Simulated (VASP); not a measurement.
# Pt2Br (Fm-3m) in VASP: single point with PBE

Aim: the single point of Pt2Br with PBE.

Program: VASP 6.6.1. These are calculated values, not measurements. Logs are shortened: lines on timing, memory, paths and dates and some standing lists are left out, and cuts for length are marked.

**1. The cell of the first run**

It takes space group Fm-3m (No. 225, cubic). The conventional cell has a = 6.198 Å, b = 6.198 Å, c = 6.198 Å, α = 90.00°, β = 90.00°, γ = 90.00°. Within 3.5 Å of Pt (site symmetry -43m) lie 4 Br at 2.68 Å and 6 Pt at 3.10 Å. Br (site symmetry m-3m) has 8 Pt at 2.68 Å within 3.5 Å.

The cell was generated, and may not be a known phase.

**2. Single point, PBE**

The input, INCAR:

```
ALGO = Normal
EDIFF = 1E-6
ENCUT = 500
GGA = PE
GGA_COMPAT = F
ISIF = 2
ISMEAR = 0
LASPH = T
LCHARG = F
LREAL = F
LWAVE = F
NBANDS = 20
NELM = 120
PREC = Accurate
SIGMA = 0.1
```

The input, KPOINTS:

```
k-points
0
Gamma
  14 14 14
```

The input, POSCAR:

```
Pt2Br
1.0
    0.0000000000      3.0991096981      3.0991096981
    3.0991096981      0.0000000000      3.0991096981
    3.0991096981      3.0991096981      0.0000000000
Pt Br
2 1
Direct
    0.2500000000      0.2500000000      0.2500000000
    0.7500000000      0.7500000000      0.7500000000
    0.0000000000      0.0000000000      0.0000000000
```

Potentials or basis: VASP PAW PBE potentials, release 64 (Pt, Br).

Launch:

```bash
cat potpaw_PBE.64/Pt/POTCAR potpaw_PBE.64/Br/POTCAR > POTCAR
mpirun -np 1 vasp_std > vasp.out
```

OUTCAR:

```text
EDIFF = 1E-6
   ENCUT = 500
   GGA = PE
   ISIF = 2
   ISMEAR = 0
   LASPH = T
   LREAL = F
   NELM = 120
   PREC = Accurate

 ion  position               nearest neighbor table
   1  0.250  0.250  0.250-   3 2.68   3 2.68   3 2.68   3 2.68   2 3.10   2 3.10   2 3.10   2 3.10
                             2 3.10   2 3.10
   2  0.750  0.750  0.750-   3 2.68   3 2.68   3 2.68   3 2.68   1 3.10   1 3.10   1 3.10   1 3.10
                             1 3.10   1 3.10
   3  0.000  0.000  0.000-   1 2.68   2 2.68   2 2.68   2 2.68   2 2.68   1 2.68   1 2.68   1 2.68

  LATTYP: Found a face centered cubic cell.
 ALAT       =     6.1982193962

  Lattice vectors:

 A1 = (   0.0000000000,   3.0991096981,   3.0991096981)
 A2 = (   3.0991096981,   0.0000000000,   3.0991096981)
 A3 = (   3.0991096981,   3.0991096981,   0.0000000000)

Analysis of symmetry for initial positions (statically):
=====================================================================
 Subroutine PRICEL returns:
 Original cell was already a primitive cell.

 Routine SETGRP: Setting up the symmetry group for a
 face centered cubic supercell.

 Subroutine GETGRP returns: Found 48 space group operations
 (whereof 48 operations were pure point group operations)
 out of a pool of 48 trial point group operations.

The static configuration has the point symmetry O_h .

Analysis of symmetry for dynamics (positions and initial velocities):
=====================================================================
 Subroutine PRICEL returns:
 Original cell was already a primitive cell.

 Routine SETGRP: Setting up the symmetry group for a
 face centered cubic supercell.

 Subroutine GETGRP returns: Found 48 space group operations
 (whereof 48 operations were pure point group operations)
 out of a pool of 48 trial point group operations.

The dynamic configuration has the point symmetry O_h .

 Subroutine INISYM returns: Found 48 space group operations
 (whereof 48 operations are pure point group operations),
 and found     1 'primitive' translations

----------------------------------------------------------------------------------------

                                     Primitive cell

  volume of cell :      59.5307

  direct lattice vectors                    reciprocal lattice vectors
     0.000000000  3.099109698  3.099109698    -0.161336658  0.161336658  0.161336658
     3.099109698  0.000000000  3.099109698     0.161336658 -0.161336658  0.161336658
     3.099109698  3.099109698  0.000000000     0.161336658  0.161336658 -0.161336658

  length of vectors
     4.382802966  4.382802966  4.382802966     0.279443288  0.279443288  0.279443288

  position of ions in fractional coordinates (direct lattice)
     0.250000000  0.250000000  0.250000000
     0.750000000  0.750000000  0.750000000
     0.000000000  0.000000000  0.000000000

  ion indices of the primitive-cell ions
   primitive index   ion index
                 1           1
                 2           2
                 3           3

----------------------------------------------------------------------------------------

 KPOINTS: k-points

Automatic generation of k-mesh.
 Grid dimensions read from file:
 generate k-points for:   14   14   14

 Generating k-lattice:

  Cartesian coordinates                     Fractional coordinates (reciprocal lattice)
    -0.011524047  0.011524047  0.011524047     0.071428571  0.000000000  0.000000000
     0.011524047 -0.011524047  0.011524047     0.000000000  0.071428571  0.000000000
     0.011524047  0.011524047 -0.011524047     0.000000000  0.000000000  0.071428571

  Length of vectors
     0.019960235  0.019960235  0.019960235

  Shift w.r.t. Gamma in fractional coordinates (k-lattice)
     0.000000000  0.000000000  0.000000000

 Subroutine IBZKPT returns following result:
 ===========================================

 Found    104 irreducible k-points:

 Following reciprocal coordinates:
            Coordinates               Weight
  0.000000  0.000000  0.000000      1.000000
  0.071429  0.000000  0.000000      8.000000
  0.142857  0.000000  0.000000      8.000000
  0.214286  0.000000  0.000000      8.000000
  0.285714  0.000000  0.000000      8.000000
  0.357143  0.000000  0.000000      8.000000
[... 16 lines left out ...]
  0.214286  0.142857  0.000000     24.000000
  0.285714  0.142857  0.000000     24.000000
 [... further k-points ...]
   k-points           NKPTS =    104   k-points in BZ     NKDIM =    104   number of bands    NBANDS=     20
   number of dos      NEDOS =    301   number of ions     NIONS =      3
   total plane-waves  NPLWV =  32768
   dimension x,y,z NGX =    32 NGY =   32 NGZ =   32
   dimension x,y,z NGXF=    64 NGYF=   64 NGZF=   64
   ions per type =               2   1
   NGX,Y,Z   is equivalent  to a cutoff of  12.14, 12.14, 12.14 a.u.
   NGXF,Y,Z  is equivalent  to a cutoff of  24.28, 24.28, 24.28 a.u.
 SYSTEM =  unknown system
   PREC   = accura    normal or accurate (medium, high low for compatibility)
   ISTART =      0    job   : 0-new  1-cont  2-samecut
   ICHARG =      2    charge: 1-file 2-atom 10-const
   ISPIN  =      1    spin polarized calculation?
   LNONCOLLINEAR =      F non collinear calculations
   LSORBIT =      F    spin-orbit coupling
   LASPH  =      T    aspherical Exc in radial PAW
   ENCUT  =  500.0 eV  36.75 Ry    6.06 a.u.   7.99  7.99  7.99*2*pi/ulx,y,z
   NELM   =    120;   NELMIN=  2; NELMDL= -5     # of ELM steps
   EDIFF  = 0.1E-05   stopping-criterion for ELM
   LREAL  =      F    real-space projection
   EDIFFG = 0.1E-04   stopping-criterion for IOM
   NSW    =      0    number of steps for IOM
   IBRION =     -1    ionic relax: 0-MD 1-quasi-New 2-CG
   NFREE  =      0    steps in history (QN), initial steepest desc. (CG)
   ISIF   =      2    stress and relaxation
   ISYM   =      2    0-nonsym 1-usesym 2-fastsym
   POTIM  = 0.5000    time-step for ionic-motion
   TEBEG  =    0.0;   TEEND  =   0.0 temperature during run
   PSTRESS=    0.0 pullay stress
   NELECT =      27.0000    total number of electrons
   NUPDOWN=      -1.0000    fix difference up-down
   EMIN   =  10.00;   EMAX   =-10.00  energy-range for DOS
   EFERMI =   0.00;   METHOD = LEGACY
   ISMEAR =     0;   SIGMA  =   0.10  broadening in eV -4-tet -1-fermi 0-gaus
   EFERMI_NEDOS =   21; number of points for ismear=-14 and -15
   IALGO  =     38    algorithm
   IMIX   =      4    mixing-type and parameters
     AMIX     =   0.40;   BMIX     =  1.00
     AMIX_MAG =   1.60;   BMIX_MAG =  1.00
  volume/ion in A,a.u.               =      19.84       133.91
  Fermi-wavevector in a.u.,A,eV,Ry     =   1.257812  2.376920 21.525662  1.582092
  Thomas-Fermi vector in A             =   2.391453
   LORBIT       =      0    0 simple, 1 ext, 2 COOP (PROOUT), +10 PAW based schemes
   GGA     = PE    functional components
   LHFCALC =     F    Hartree Fock is set to
   AEXX    =    0.0000 exact exchange contribution
   IVDW    =     0    specifies the selected vdW correction
   LEPSILON=     F    determine dielectric tensor
   LRPA    =     F    only Hartree local field effects (RPA)
 non-spin polarized calculation
 Gauss-broadening in eV      SIGMA  =   0.10
  energy-cutoff  :      500.00
  volume of cell :       59.53
 maximum number of plane-waves:      1526
   NGX = 15   NGY = 15   NGZ = 15

 number of electron      26.9999997 magnetization

 Free energy of the ion-electron system (eV)
  ---------------------------------------------------
  ext. energy  EPLUGINS =         0.00000000
  ---------------------------------------------------
  free energy    TOTEN  =       -10.61716565 eV

  energy without entropy =      -10.59735339  energy(sigma->0) =      -10.60725952

 E-fermi :   7.1016     XC(G=0): -11.2699

 val. band max:        7.0942756744   @ k =   0.2143   0.2143   0.0000
 cond. band min:       7.1019285389   @ k =   0.2143   0.1429   0.0000
 fundamental gap:      0.0076528645
 Fermi energy:         7.1016411326

 k-point     1 :       0.0000    0.0000    0.0000
  band No.  band energies     occupation
      1     -10.8731      2.00000
      2       0.0352      2.00000
      3       0.0352      2.00000
      4       0.0352      2.00000
      5       3.0203      2.00000
      6       3.0203      2.00000
[... 12 lines left out ...]
     19      13.4084      0.00000
     20      17.9293      0.00000

 k-point     2 :       0.0714    0.0000    0.0000
  band No.  band energies     occupation
      1     -10.8600      2.00000
      2      -0.0253      2.00000
      3       0.0514      2.00000
      4       0.0514      2.00000
      5       3.0530      2.00000
      6       3.0530      2.00000
[... 12 lines left out ...]
     19      13.9957      0.00000
     20      17.5601      0.00000

 k-point     3 :       0.1429    0.0000    0.0000
  band No.  band energies     occupation
      1     -10.8230      2.00000
      2      -0.1701      2.00000
      3       0.0976      2.00000
      4       0.0976      2.00000
      5       3.1507      2.00000
      6       3.1507      2.00000
[... 12 lines left out ...]
     19      14.9070      0.00000
     20      17.0795      0.00000

 k-point     4 :       0.2143    0.0000    0.0000
  band No.  band energies     occupation
      1     -10.7690      2.00000
      2      -0.3317      2.00000
      3       0.1671      2.00000
      4       0.1671      2.00000
      5       3.3119      2.00000
      6       3.3119      2.00000
[... 429 lines left out ...]
 k-point    23 :       0.2143    0.1429    0.0000
  band No.  band energies     occupation
      1     -10.7663      2.00000
      2      -0.4497      2.00000
      3       0.2213      2.00000
      4       0.2376      2.00000
      5       3.1676      2.00000
      6       3.3885      2.00000
[... 12 lines left out ...]
     19      15.2360      0.00000
     20      16.8020      0.00000

 k-point    24 :       0.2857    0.1429    0.0000
  band No.  band energies     occupation
      1     -10.7138      2.00000
      2      -0.5519      2.00000
      3       0.2583      2.00000
      4       0.3190      2.00000
      5       3.2994      2.00000
      6       3.5629      2.00000
[... 12 lines left out ...]
     19      15.0876      0.00000
     20      16.9829      0.00000

 [... further k-points ...]

------------------------ aborting loop because EDIFF is reached ----------------------------------------

  FORCE on cell =-STRESS in cart. coord.  units (eV):
  Direction    XX          YY          ZZ          XY          YZ          ZX
  --------------------------------------------------------------------------------------
  -------------------------------------------------------------------------------------
  Total       -0.0498872     -0.0498872     -0.0498872      0.0000000     -0.0000000     -0.0000000
  in kB       -1.3426391     -1.3426391     -1.3426391      0.0000000     -0.0000000     -0.0000000
  external PRESSURE =      -1.3426391 kB  Pullay stress =       0.0000000 kB

 VOLUME and BASIS-vectors are now :
 -----------------------------------------------------------------------------
  energy-cutoff  :      500.00
  volume of cell :       59.53
      direct lattice vectors                 reciprocal lattice vectors
     0.000000000  3.099109698  3.099109698    -0.161336658  0.161336658  0.161336658
     3.099109698  0.000000000  3.099109698     0.161336658 -0.161336658  0.161336658
     3.099109698  3.099109698  0.000000000     0.161336658  0.161336658 -0.161336658

 POSITION                                       TOTAL-FORCE (eV/Angst)
 -----------------------------------------------------------------------------------
      1.54955      1.54955      1.54955         0.000000      0.000000      0.000000
      4.64866      4.64866      4.64866        -0.000000     -0.000000     -0.000000
      0.00000      0.00000      0.00000        -0.000000     -0.000000     -0.000000
 -----------------------------------------------------------------------------------
    total drift:                               -0.000000     -0.000000      0.000000

  FREE ENERGIE OF THE ION-ELECTRON SYSTEM (eV)
  ---------------------------------------------------
  free  energy   TOTEN  =       -10.6171656536 eV

  energy  without entropy=      -10.5973533865  energy(sigma->0) =      -10.60725952
```

Run time: 1.9 min. Hardware: 1 thread of Intel Xeon 8481C, shared host; peak memory 0.25 GiB.

What came out:

```yaml
Free_energy: -10.6172 eV
Pressure: -0.1 GPa
Band_gap_on_the_k_mesh: zero (an odd number of electrons rules out a gap without spin polarisation)
```

Caveat: spin-orbit coupling is left out, which moves the levels of the heavy elements.
